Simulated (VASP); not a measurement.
# Ga3Sb (P1) in VASP: further runs

Runs on Ga3Sb. Level: PBEsol. Tasks: single point.

All numbers are computed with VASP 6.6.1; they aren't measurements. Logs are shortened: lines on timing, memory, paths and dates and some standing lists are left out, and cuts for length are marked.

## Step 1: The cell of the first run

The typed cell holds 4 atoms: a = 5.707 Å, b = 5.657 Å, c = 5.623 Å, α = 135.09°, β = 134.74°, γ = 65.87°.

## Step 2: Single point, PBEsol

Contents of INCAR:

```
SYSTEM = Ga3Sb
ALGO = Normal
EDIFF = 1E-6
ENCUT = 520
GGA = PS
ISIF = 2
ISMEAR = 0
LASPH = .TRUE.
LCHARG = .FALSE.
LREAL = .FALSE.
LWAVE = .FALSE.
NBANDS = 30
NELM = 60
PREC = Accurate
SIGMA = 0.1
```

Contents of KPOINTS:

```
k-points
0
G
  1 1 1
  0 0 0
```

Contents of POSCAR:

```
Ga3Sb
1.0
   -2.1663035178      2.2355012328      4.7837803967
    2.1768057997     -2.1594491492      4.7540546699
    2.1316198708      2.1247655022     -4.7492920627
Ga Sb
3 1
Direct
    0.7334914133      0.2470501042      0.4865546657
    0.2783381382      0.7467488515      0.5360117307
    0.5246407021      0.5064318203      0.0430161733
   -0.0078591349      0.0201597797     -0.0046949989
```

Potentials or basis: VASP PAW PBE potentials, release 64 (Ga_d, Sb).

Launch:

```
> cat potpaw_PBE.64/Ga_d/POTCAR potpaw_PBE.64/Sb/POTCAR > POTCAR
> mpirun -np 1 vasp_gam > vasp.out
```

OUTCAR:

```text
SYSTEM = Ga3Sb
   EDIFF = 1E-6
   ENCUT = 520
   GGA = PS
   ISIF = 2
   ISMEAR = 0
   LASPH = .TRUE.
   LREAL = .FALSE.
   NELM = 60
   PREC = Accurate

 ion  position               nearest neighbor table
   1  0.733  0.247  0.487-   2 2.89   4 3.12   4 3.19   4 3.26   4 3.33
   2  0.278  0.747  0.536-   1 2.89   4 3.10   4 3.15   4 3.22
   3  0.525  0.506  0.043-   4 2.90   4 2.95   4 3.19   4 3.24
   4  0.992  0.020  0.995-   3 2.90   3 2.95   2 3.10   1 3.12   2 3.15   1 3.19   3 3.19   2 3.22
                             3 3.24   1 3.26   1 3.33

  LATTYP: Found a triclinic cell.
 ALAT       =     4.3085679055
 B/A-ratio  =     1.4113455808
 C/A-ratio  =     1.3129876436
 COS(alpha) =     0.0043264630
 COS(beta)  =     0.3887811374
 COS(gamma) =     0.6970742576

  Lattice vectors:

 A1 = (   4.3084256705,  -0.0346836470,   0.0047626072)
 A2 = (   4.2737420235,   4.3255830880,   0.0392509412)
 A3 = (   2.1768057997,  -2.1594491492,   4.7540546699)

Analysis of symmetry for initial positions (statically):
=====================================================================
 Subroutine PRICEL returns:
 Original cell was already a primitive cell.

 Routine SETGRP: Setting up the symmetry group for a
 triclinic supercell.

 Subroutine GETGRP returns: Found  1 space group operations
 (whereof  1 operations were pure point group operations)
 out of a pool of  2 trial point group operations.

The static configuration has the point symmetry C_1 .

Analysis of symmetry for dynamics (positions and initial velocities):
=====================================================================
 Subroutine PRICEL returns:
 Original cell was already a primitive cell.

 Routine SETGRP: Setting up the symmetry group for a
 triclinic supercell.

 Subroutine GETGRP returns: Found  1 space group operations
 (whereof  1 operations were pure point group operations)
 out of a pool of  2 trial point group operations.

The dynamic configuration has the point symmetry C_1 .

 Subroutine INISYM returns: Found  1 space group operations
 (whereof  1 operations are pure point group operations),
 and found     1 'primitive' translations

----------------------------------------------------------------------------------------

                                     Primitive cell

  volume of cell :      89.5768
[... 66 lines left out ...]
   LASPH  =      T    aspherical Exc in radial PAW
   ENCUT  =  520.0 eV  38.22 Ry    6.18 a.u.  10.61 10.52 10.45*2*pi/ulx,y,z
   NELM   =     60;   NELMIN=  2; NELMDL= -5     # of ELM steps
   EDIFF  = 0.1E-05   stopping-criterion for ELM
   LREAL  =      F    real-space projection
   EDIFFG = 0.1E-04   stopping-criterion for IOM
   NSW    =      0    number of steps for IOM
   IBRION =     -1    ionic relax: 0-MD 1-quasi-New 2-CG
   NFREE  =      0    steps in history (QN), initial steepest desc. (CG)
   ISIF   =      2    stress and relaxation
   ISYM   =      2    0-nonsym 1-usesym 2-fastsym
   POTIM  = 0.5000    time-step for ionic-motion
   TEBEG  =    0.0;   TEEND  =   0.0 temperature during run
   PSTRESS=    0.0 pullay stress
   NELECT =      44.0000    total number of electrons
   NUPDOWN=      -1.0000    fix difference up-down
   EMIN   =  10.00;   EMAX   =-10.00  energy-range for DOS
   EFERMI =   0.00;   METHOD = LEGACY
   ISMEAR =     0;   SIGMA  =   0.10  broadening in eV -4-tet -1-fermi 0-gaus
   EFERMI_NEDOS =   21; number of points for ismear=-14 and -15
   IALGO  =     38    algorithm
   IMIX   =      4    mixing-type and parameters
     AMIX     =   0.40;   BMIX     =  1.00
     AMIX_MAG =   1.60;   BMIX_MAG =  1.00
  volume/ion in A,a.u.               =      22.39       151.12
  Fermi-wavevector in a.u.,A,eV,Ry     =   1.291697  2.440953 22.701048  1.668480
  Thomas-Fermi vector in A             =   2.423450
   LORBIT       =      0    0 simple, 1 ext, 2 COOP (PROOUT), +10 PAW based schemes
   GGA     = PS    functional components
   LHFCALC =     F    Hartree Fock is set to
   AEXX    =    0.0000 exact exchange contribution
   IVDW    =     0    specifies the selected vdW correction
   LEPSILON=     F    determine dielectric tensor
   LRPA    =     F    only Hartree local field effects (RPA)
 non-spin polarized calculation
 Gauss-broadening in eV      SIGMA  =   0.10
  energy-cutoff  :      520.00
  volume of cell :       89.58
 maximum number of plane-waves:      1211
 NGX is ok and might be reduce to    42
   NGX = 21   NGY = 21   NGZ = 21

 number of electron      44.0000003 magnetization

 Free energy of the ion-electron system (eV)
  ---------------------------------------------------
  ext. energy  EPLUGINS =         0.00000000
  ---------------------------------------------------
  free energy    TOTEN  =        -6.60060911 eV

  energy without entropy =       -6.52393893  energy(sigma->0) =       -6.56227402

 E-fermi :   4.8796     XC(G=0): -10.3755

 val. band max:        4.7957703403   @ k =   0.0000   0.0000   0.0000
 cond. band min:       4.9617688998   @ k =   0.0000   0.0000   0.0000
 fundamental gap:      0.1659985595
 Fermi energy:         4.8796342339

 k-point     1 :       0.0000    0.0000    0.0000
  band No.  band energies     occupation
      1      -9.5427      2.00000
      2      -9.4853      2.00000
      3      -9.3234      2.00000
      4      -9.3102      2.00000
      5      -9.2966      2.00000
      6      -9.2800      2.00000
[... 22 lines left out ...]
     29      13.4125      0.00000
     30      13.9058      0.00000

------------------------ aborting loop because EDIFF is reached ----------------------------------------

  FORCE on cell =-STRESS in cart. coord.  units (eV):
  Direction    XX          YY          ZZ          XY          YZ          ZX
  --------------------------------------------------------------------------------------
  -------------------------------------------------------------------------------------
  Total        8.8011242     10.4854222     21.2979024     -1.1254985      0.0284984      0.9638838
  in kB      157.4175154    187.5429849    380.9357520    -20.1307440      0.5097241     17.2400915
  external PRESSURE =     241.9654174 kB  Pullay stress =       0.0000000 kB

 VOLUME and BASIS-vectors are now :
 -----------------------------------------------------------------------------
  energy-cutoff  :      520.00
  volume of cell :       89.58
      direct lattice vectors                 reciprocal lattice vectors
    -2.166303518  2.235501233  4.783780397     0.001725930  0.228542630  0.103021359
     2.176805800 -2.159449149  4.754054670     0.231995933  0.001018196  0.104582022
     2.131619871  2.124765502 -4.749292063     0.233967042  0.231221474 -0.002101322

 POSITION                                       TOTAL-FORCE (eV/Angst)
 -----------------------------------------------------------------------------------
     -0.01404      2.14004      2.37256        -0.290820      0.521577     -2.474872
      2.16514      0.14856      2.33592        -0.120505     -0.196151     -2.338495
      0.05757      0.17062      4.71307         0.133202     -0.717750      2.392994
      0.01622      4.28919      0.11503         0.278123      0.392324      2.420373
 -----------------------------------------------------------------------------------
    total drift:                               -0.000735      0.000297      0.000270

  FREE ENERGIE OF THE ION-ELECTRON SYSTEM (eV)
  ---------------------------------------------------
  free  energy   TOTEN  =        -6.6006091092 eV

  energy  without entropy=       -6.5239389327  energy(sigma->0) =       -6.56227402
```

OSZICAR:

```text
N       E                     dE             d eps       ncg     rms          rms(c)
DAV:   1     0.340489837662E+03    0.34049E+03   -0.23374E+04    68   0.266E+03
DAV:   2     0.285310958754E+02   -0.31196E+03   -0.30621E+03    82   0.503E+02
DAV:   3    -0.662946794479E+01   -0.35161E+02   -0.32033E+02    72   0.129E+02
DAV:   4    -0.775606525672E+01   -0.11266E+01   -0.11203E+01    60   0.266E+01
DAV:   5    -0.778487924947E+01   -0.28814E-01   -0.28803E-01    74   0.422E+00    0.393E+00
DAV:   6    -0.672435813070E+01    0.10605E+01   -0.16088E+00    76   0.295E+01    0.196E+00
DAV:   7    -0.690312307947E+01   -0.17876E+00   -0.39891E+00    66   0.457E+00    0.501E+00
DAV:   8    -0.689933930606E+01    0.37838E-02   -0.12764E+01    60   0.494E+00    0.258E+00
DAV:   9    -0.666719422615E+01    0.23215E+00   -0.20722E+00    76   0.518E+00    0.246E+00
DAV:  10    -0.664668270471E+01    0.20512E-01   -0.21361E+00    74   0.226E+00    0.127E+00
DAV:  11    -0.660829971931E+01    0.38383E-01   -0.74454E-02    60   0.119E+00    0.597E-01
DAV:  12    -0.660452427030E+01    0.37754E-02   -0.39315E-03    80   0.534E-01    0.440E-01
DAV:  13    -0.660074807220E+01    0.37762E-02   -0.96373E-03    68   0.323E-01    0.996E-02
DAV:  14    -0.660060883275E+01    0.13924E-03   -0.88078E-04    72   0.105E-01    0.228E-02
DAV:  15    -0.660061125042E+01   -0.24177E-05   -0.16113E-05    68   0.688E-02    0.189E-02
DAV:  16    -0.660060999530E+01    0.12551E-05   -0.49526E-05    64   0.290E-02    0.124E-02
DAV:  17    -0.660060910925E+01    0.88606E-06   -0.56503E-06    44   0.159E-02
   1 F= -.66006091E+01 E0= -.65622740E+01  d E =-.766702E-01
```

stdout:

```text
POSCAR found type information on POSCAR GaSb
 POSCAR found :  2 types and       4 ions
 scaLAPACK will be used
 -----------------------------------------------------------------------------
|                                                                             |
|                                                                             |
|     You enforced a specific xc type in the INCAR file but a different       |
|     I HOPE YOU KNOW WHAT YOU ARE DOING!                                     |
|                                                                             |
 -----------------------------------------------------------------------------

 LDA part: xc-table for (Slater+PW92), standard interpolation
 POSCAR, INCAR and KPOINTS ok, starting setup
 FFT: planning ... GRIDC
 FFT: planning ... GRID_SOFT
 FFT: planning ... GRID
 WAVECAR not read
 entering main loop
```

It took 30 s on 1 thread of Intel Xeon Platinum 8259CL at 2.50GHz (Skylake/Cascade Lake), shared host; peak memory 0.23 GiB.

What came out:

- Free energy: -6.6006 eV
- Pressure: 24.2 GPa
- Largest force: 2.546 eV/Å
- Band gap on the k mesh: 0.17 eV

Forces in eV/Å, atoms in the order of the input:
```
Ga  -0.291  0.522 -2.475
Ga  -0.121 -0.196 -2.338
Ga   0.133 -0.718  2.393
Sb   0.278  0.392  2.420
```

Stress tensor (GPa, compression positive):
```
15.74 -2.01  1.72
-2.01 18.75  0.05
 1.72  0.05 38.09
```

Levels at points of the mesh, in eV from the valence-band top:
| k point | band 18 | band 19 | band 20 | band 21 | band 22 | band 23 | band 24 | band 25 | band 26 | band 27 |
| --- | --- | --- | --- | --- | --- | --- | --- | --- | --- | --- |
| (0.00, 0.00, 0.00) | -2.82 | -1.44 | -1.43 | -0.05 | 0.00 | 0.17 | 0.22 | 1.71 | 2.48 | 5.34 |

Caveat: the k points lie up to 2.07 Å⁻¹ apart; the PAW data sets were made with another functional, which shifts forces and pressure a little; spin-orbit coupling is left out, which moves the levels of the heavy elements.

## Step 3: Single point, PBEsol

Contents of INCAR:

```
SYSTEM = Ga3Sb
ALGO     = Fast           ! electronic algorithm
EDIFF    = 1E-7           ! SCF threshold, eV
ENCUT    = 520            ! plane-wave cutoff, eV
GGA      = PS             ! functional
ISIF     = 2              ! what is computed and relaxed
ISMEAR   = 0              ! smearing method
LASPH    = .TRUE.         ! aspherical terms in the spheres
LCHARG   = .FALSE.        ! write CHGCAR
LREAL    = .FALSE.        ! projectors in reciprocal space
LWAVE    = .FALSE.        ! write WAVECAR
NBANDS   = 30             ! bands
NELM     = 100            ! most SCF steps
PREC     = Accurate       ! precision mode
SIGMA    = 0.1            ! smearing width, eV
```

Contents of KPOINTS:

```
k-points
0
G
  2 2 2
  0 0 0
```

POSCAR is that of step 2.

Potentials or basis: VASP PAW PBE potentials, release 64 (Ga_d, Sb).

Launch:

```
> cat potpaw_PBE.64/Ga_d/POTCAR potpaw_PBE.64/Sb/POTCAR > POTCAR
> mpirun -np 1 vasp_std > vasp.out
```

It took 68 s on 1 thread of Intel Xeon Platinum 8259CL at 2.50GHz (Skylake/Cascade Lake), shared host; peak memory 0.25 GiB.

The run converged. Its results:

| Property | Result |
| --- | --- |
| Free energy | -12.7296 eV |
| Pressure | 2.3 GPa |
| Largest force | 0.366 eV/Å |
| Band gap on the k mesh | zero (band 22 reaches 7.59 eV, above the bottom of band 23 at 5.41 eV) |

Forces on the atoms (eV/Å):
```
Ga  -0.012  0.201 -0.306
Ga  -0.089 -0.234  0.020
Ga   0.009  0.181  0.059
Sb   0.092 -0.147  0.227
```

Stress tensor (GPa, compression positive):
```
 5.06 -1.31  0.41
-1.31  8.52  1.53
 0.41  1.53 -6.79
```

Levels at points of the mesh, in eV from the Fermi level:
| k point | band 20 | band 21 | band 22 | band 23 | band 24 | band 25 |
| --- | --- | --- | --- | --- | --- | --- |
| (0.00, 0.00, 0.00) | -1.87 | -1.64 | -1.48 | -0.19 | -0.07 | 0.98 |
| (0.50, 0.00, 0.00) | -0.96 | -0.65 | 0.03 | 0.99 | 1.53 | 2.75 |
| (0.00, 0.50, 0.00) | -0.99 | -0.42 | -0.04 | 0.54 | 1.53 | 2.67 |
| (0.50, 0.50, 0.00) | -4.34 | -3.86 | -0.54 | -0.03 | 0.34 | 1.15 |
| (0.00, 0.00, 0.50) | -4.41 | -3.90 | -0.50 | 0.00 | 0.53 | 1.23 |
| (0.50, 0.00, 0.50) | -0.91 | -0.53 | -0.05 | 0.59 | 1.51 | 2.65 |
| (0.00, 0.50, 0.50) | -0.79 | -0.44 | 0.07 | 0.41 | 1.74 | 3.07 |
| (0.50, 0.50, 0.50) | -2.71 | -2.29 | 1.99 | 2.75 | 2.84 | 3.97 |

Caveat: the k points lie up to 1.03 Å⁻¹ apart; the PAW data sets were made with another functional, which shifts forces and pressure a little; spin-orbit coupling is left out, which moves the levels of the heavy elements.
